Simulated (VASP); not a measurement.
# SiNi (Pnma) in VASP: single point with r2SCAN

Aim: the single point of SiNi with r2SCAN.

Program: VASP 6.6.1. These are calculated values, not measurements. Logs are shortened: lines on timing, memory, paths and dates and some standing lists are left out, and cuts for length are marked.

### 1 The cell of the first run

The structure is orthorhombic, space group Pnma (No. 62). Conventional cell: a = 5.138 Å, b = 3.397 Å, c = 5.599 Å, α = 90.00°, β = 90.00°, γ = 90.00°. Within 3.0 Å of Si (site symmetry m) lie 6 Ni at 2.29 to 2.41 Å and 2 Si at 2.68 Å. Within 3.0 Å of Ni (site symmetry m) lie 6 Si at 2.29 to 2.41 Å and 4 Ni at 2.66 to 2.71 Å.

### 2 Single point, r2SCAN

The input, POSCAR:

```
SiNi
1.0
    0.0000000000      3.3970617458      5.5985038682
    5.1384089322      0.0000000000      5.5985038682
    5.1384089322      3.3970617458      0.0000000000
Si Ni
8 8
Direct
    0.2574661386      0.3283717858      0.4925338614
    0.7574661386      0.8283717858      0.9925338614
    0.2425338614      0.1716282142      0.0074661386
    0.7425338614      0.6716282142      0.5074661386
    0.1716282142      0.7425338614      0.5783717858
    0.6716282142      0.2425338614      0.0783717858
    0.3283717858      0.7574661386      0.9216282142
    0.8283717858      0.2574661386      0.4216282142
    0.2150833354      0.4734900663      0.0349166646
    0.7150833354      0.9734900663      0.5349166646
    0.2849166646      0.0265099337      0.4650833354
    0.7849166646      0.5265099337      0.9650833354
    0.0265099337      0.7849166646      0.2234900663
    0.5265099337      0.2849166646      0.7234900663
    0.4734900663      0.7150833354      0.2765099337
    0.9734900663      0.2150833354      0.7765099337
```

The input, INCAR.step1:

```
ALGO = Normal
EDIFF = 1E-5
ENCUT = 660
GGA = PE
GGA_COMPAT = F
ISMEAR = 1
LASPH = T
LCHARG = F
LREAL = F
LWAVE = T
NBANDS = 70
NELM = 120
PREC = Accurate
SIGMA = 0.1
```

The input, INCAR.step2:

```
ALGO = Normal
EDIFF = 1E-6
ENCUT = 660
GGA_COMPAT = F
ISIF = 2
ISMEAR = 1
ISTART = 1
LASPH = T
LCHARG = F
LMIXTAU = T
LREAL = F
LWAVE = F
METAGGA = R2SCAN
NBANDS = 70
NELM = 120
PREC = Accurate
SIGMA = 0.1
```

The input, KPOINTS:

```
k-points
0
Gamma
  4 4 4
```

Potentials or basis: VASP PAW PBE potentials, release 64 (Si, Ni).

Started as:

```console
> cat potpaw_PBE.64/Si/POTCAR potpaw_PBE.64/Ni/POTCAR > POTCAR
> cp INCAR.step1 INCAR
> mpirun -np 1 vasp_std > vasp.out
> cp INCAR.step2 INCAR
> mpirun -np 1 vasp_std > vasp.out
```

OUTCAR:

```text
EDIFF = 1E-6
   ENCUT = 660
   ISIF = 2
   ISMEAR = 1
   ISTART = 1
   LASPH = T
   LREAL = F
   METAGGA = R2SCAN
   NELM = 120
   PREC = Accurate

 ion  position               nearest neighbor table
   1  0.257  0.328  0.493-  11 2.29  13 2.33  14 2.33  16 2.39   9 2.41  10 2.41   3 2.68   4 2.68

   2  0.757  0.828  0.993-  12 2.29  13 2.33  14 2.33  15 2.39   9 2.41  10 2.41   4 2.68   3 2.68

   3  0.243  0.172  0.007-   9 2.29  15 2.33  16 2.33  14 2.39  12 2.41  11 2.41   2 2.68   1 2.68
[... 13 lines left out ...]
  10  0.715  0.973  0.535-   4 2.29   5 2.33   6 2.33   8 2.39   1 2.41   2 2.41  13 2.66  14 2.66
                            11 2.71  12 2.71
  11  0.285  0.027  0.465-   1 2.29   7 2.33   8 2.33   5 2.39   4 2.41   3 2.41  15 2.66  16 2.66
                             9 2.71  10 2.71
  12  0.785  0.527  0.965-   2 2.29   7 2.33   8 2.33   6 2.39   4 2.41   3 2.41  15 2.66  16 2.66
                             9 2.71  10 2.71
  13  0.027  0.785  0.223-   7 2.29   2 2.33   1 2.33   4 2.39   6 2.41   5 2.41   9 2.66  10 2.66
                            15 2.71  16 2.71
  14  0.527  0.285  0.723-   8 2.29   2 2.33   1 2.33   3 2.39   6 2.41   5 2.41   9 2.66  10 2.66
                            15 2.71  16 2.71
  15  0.473  0.715  0.277-   5 2.29   4 2.33   3 2.33   2 2.39   7 2.41   8 2.41  11 2.66  12 2.66
                            13 2.71  14 2.71
  16  0.973  0.215  0.777-   6 2.29   4 2.33   3 2.33   1 2.39   7 2.41   8 2.41  11 2.66  12 2.66
                            13 2.71  14 2.71

  LATTYP: Found a face centered orthorhombic cell.
 ALAT       =     6.7941234916
 B/A-ratio  =     1.5126039256
 C/A-ratio  =     1.6480430110

  Lattice vectors:

 A1 = (   5.1384089322,   0.0000000000,  -5.5985038682)
 A2 = (   0.0000000000,   3.3970617458,  -5.5985038682)
 A3 = (   5.1384089322,   3.3970617458,   0.0000000000)

Analysis of symmetry for initial positions (statically):
=====================================================================
 Subroutine PRICEL returns following result:

  LATTYP: Found a simple orthorhombic cell.
 ALAT       =     3.3970617458
 B/A-ratio  =     1.5126039256
 C/A-ratio  =     1.6480430110

  Lattice vectors:

 A1 = (   0.0000000000,  -3.3970617458,   0.0000000000)
 A2 = (   5.1384089322,   0.0000000000,   0.0000000000)
 A3 = (   0.0000000000,   0.0000000000,   5.5985038682)

   2 primitive cells build up your supercell.

 Routine SETGRP: Setting up the symmetry group for a
 face centered orthorhombic supercell.

 Subroutine GETGRP returns: Found  8 space group operations
 (whereof  2 operations were pure point group operations)
 out of a pool of  8 trial point group operations.

The static configuration has the point symmetry S_2 .
 The point group associated with its full space group is D_2h.

[... 140 lines left out ...]
   PSTRESS=    0.0 pullay stress
   NELECT =     112.0000    total number of electrons
   NUPDOWN=      -1.0000    fix difference up-down
   EMIN   =  10.00;   EMAX   =-10.00  energy-range for DOS
   EFERMI =   0.00;   METHOD = LEGACY
   ISMEAR =     1;   SIGMA  =   0.10  broadening in eV -4-tet -1-fermi 0-gaus
   EFERMI_NEDOS =   21; number of points for ismear=-14 and -15
   IALGO  =     38    algorithm
   IMIX   =      4    mixing-type and parameters
     AMIX     =   0.40;   BMIX     =  1.00
     AMIX_MAG =   1.60;   BMIX_MAG =  1.00
  volume/ion in A,a.u.               =      12.22        82.43
  Fermi-wavevector in a.u.,A,eV,Ry     =   1.359783  2.569617 25.157291  1.849009
  Thomas-Fermi vector in A             =   2.486501
   LORBIT       =      0    0 simple, 1 ext, 2 COOP (PROOUT), +10 PAW based schemes
   METAGGA = R2SCAN    functional components
   LHFCALC =     F    Hartree Fock is set to
   AEXX    =    0.0000 exact exchange contribution
   IVDW    =     0    specifies the selected vdW correction
   LEPSILON=     F    determine dielectric tensor
   LRPA    =     F    only Hartree local field effects (RPA)
 non-spin polarized calculation
 Methfessel and Paxton  Order N= 1 SIGMA  =   0.10
  energy-cutoff  :      660.00
  volume of cell :      195.45
 maximum number of plane-waves:      7560
 NGX is ok and might be reduce to    56

 number of electron     111.9999988 magnetization

 Free energy of the ion-electron system (eV)
  ---------------------------------------------------
  ext. energy  EPLUGINS =         0.00000000
  ---------------------------------------------------
  free energy    TOTEN  =      -173.29176857 eV

  energy without entropy =     -173.28888699  energy(sigma->0) =     -173.29080804

 E-fermi :  10.2494     XC(G=0): -13.0473

 val. band max:       10.2375476926   @ k =   0.5000   0.0000   0.0000
 cond. band min:      10.2787533410   @ k =   0.5000  -0.2500   0.2500
 fundamental gap:      0.0412056484
 Fermi energy:        10.2494343879

 k-point     1 :       0.0000    0.0000    0.0000
  band No.  band energies     occupation
      1      -3.3536      2.00000
      2       0.2144      2.00000
      3       1.2299      2.00000
      4       1.2299      2.00000
      5       1.2299      2.00000
      6       1.2299      2.00000
[... 1267 lines left out ...]
     67      14.7782      0.00000
     68      14.7782      0.00000
 [bands above 68 left out]

------------------------ aborting loop because EDIFF is reached ----------------------------------------

  FORCE on cell =-STRESS in cart. coord.  units (eV):
  Direction    XX          YY          ZZ          XY          YZ          ZX
  --------------------------------------------------------------------------------------
  -------------------------------------------------------------------------------------
  Total       -6.2854968     -6.2682252     -5.5970157     -0.0000000      0.0000000      0.0000000
  in kB      -51.5247755    -51.3831929    -45.8810154     -0.0000000      0.0000000      0.0000000
  external PRESSURE =     -49.5963279 kB  Pullay stress =       0.0000000 kB

 VOLUME and BASIS-vectors are now :
 -----------------------------------------------------------------------------
  energy-cutoff  :      660.00
  volume of cell :      195.45
      direct lattice vectors                 reciprocal lattice vectors
     0.000000000  3.397061746  5.598503868    -0.097306385  0.147186021  0.089309575
     5.138408932  0.000000000  5.598503868     0.097306385 -0.147186021  0.089309575
     5.138408932  3.397061746  0.000000000     0.097306385  0.147186021 -0.089309575

 POSITION                                       TOTAL-FORCE (eV/Angst)
 -----------------------------------------------------------------------------------
      4.21815      2.54780      3.27982        -0.008689      0.000000     -0.062787
      9.35656      5.94486      8.87832        -0.008689      0.000000     -0.062787
      0.92026      0.84927      2.31869         0.008689      0.000000      0.062787
      6.05867      4.24633      7.91719         0.008689      0.000000      0.062787
      6.78735      2.54780      5.11794        -0.008689      0.000000      0.062787
      1.64894      2.54780      5.11794        -0.008689      0.000000      0.062787
[... 8 lines left out ...]
      5.09521      2.54780      6.65423         0.065432      0.000000      0.088947
      5.09521      5.94486      6.65423         0.065432      0.000000      0.088947
 -----------------------------------------------------------------------------------
    total drift:                                0.000000      0.000000      0.000000

  FREE ENERGIE OF THE ION-ELECTRON SYSTEM (eV)
  ---------------------------------------------------
  free  energy   TOTEN  =      -173.2917685673 eV

  energy  without entropy=     -173.2888869932  energy(sigma->0) =     -173.29080804
```

OSZICAR.step1:

```text
N       E                     dE             d eps       ncg     rms          rms(c)
DAV:   1     0.928248284723E+03    0.92825E+03   -0.54957E+04  2520   0.224E+03
DAV:   2     0.398718310904E+01   -0.92426E+03   -0.88680E+03  2520   0.469E+02
DAV:   3    -0.103158106467E+03   -0.10715E+03   -0.97977E+02  2628   0.179E+02
DAV:   4    -0.109083980905E+03   -0.59259E+01   -0.58095E+01  3120   0.390E+01
DAV:   5    -0.109287897728E+03   -0.20392E+00   -0.20335E+00  3208   0.681E+00    0.393E+01
DAV:   6    -0.128484984170E+03   -0.19197E+02   -0.33846E+02  3108   0.186E+02    0.527E+01
DAV:   7    -0.948733691992E+02    0.33612E+02   -0.97290E+01  2974   0.115E+02    0.944E+00
DAV:   8    -0.954581316529E+02   -0.58476E+00   -0.18009E+01  3636   0.227E+01    0.595E+00
DAV:   9    -0.951876201064E+02    0.27051E+00   -0.16812E+00  3022   0.128E+01    0.123E+00
DAV:  10    -0.951899475655E+02   -0.23275E-02   -0.93479E-02  2988   0.281E+00    0.892E-01
DAV:  11    -0.951840682281E+02    0.58793E-02   -0.22603E-02  3452   0.149E+00    0.199E-01
DAV:  12    -0.951840089990E+02    0.59229E-04   -0.21313E-03  3276   0.266E-01    0.134E-01
DAV:  13    -0.951838515149E+02    0.15748E-03   -0.29916E-04  3804   0.162E-01    0.740E-02
DAV:  14    -0.951838389120E+02    0.12603E-04   -0.76804E-05  2690   0.391E-02    0.257E-02
DAV:  15    -0.951838306798E+02    0.82322E-05   -0.11863E-05  1578   0.379E-02
   1 F= -.95183831E+02 E0= -.95183396E+02  d E =-.130516E-02
```

Wall time 33 min (1 thread of Intel Xeon 8259CL, shared host); peak memory 0.63 GiB.

Results:

```yaml
Free_energy: -173.2918 eV
Pressure: -5.0 GPa
Largest_force: 0.110 eV/Å
Band_gap_on_the_k_mesh: zero (bands 56 and 57 overlap by 0.49 eV)
```

Forces in eV/Å, atoms in the order of the input:
```
Si  -0.009  0.000 -0.063
Si  -0.009  0.000 -0.063
Si   0.009  0.000  0.063
Si   0.009  0.000  0.063
Si  -0.009  0.000  0.063
Si  -0.009  0.000  0.063
Si   0.009  0.000 -0.063
Si   0.009  0.000 -0.063
Ni  -0.065  0.000  0.089
Ni  -0.065  0.000  0.089
Ni   0.065  0.000 -0.089
Ni   0.065  0.000 -0.089
Ni  -0.065  0.000 -0.089
Ni  -0.065  0.000 -0.089
Ni   0.065  0.000  0.089
Ni   0.065  0.000  0.089
```

Stress tensor (GPa, compression positive):
```
-5.15  0.00  0.00
 0.00 -5.14  0.00
 0.00  0.00 -4.59
```

Caveat: the cell stands under tension; the PAW data sets were made with another functional, which shifts forces and pressure a little. Spin polarisation is off, so any magnetic state and its effect on volume and gap are missing.

The gap in the log of VASP goes by the Fermi energy; the results here count the filled bands.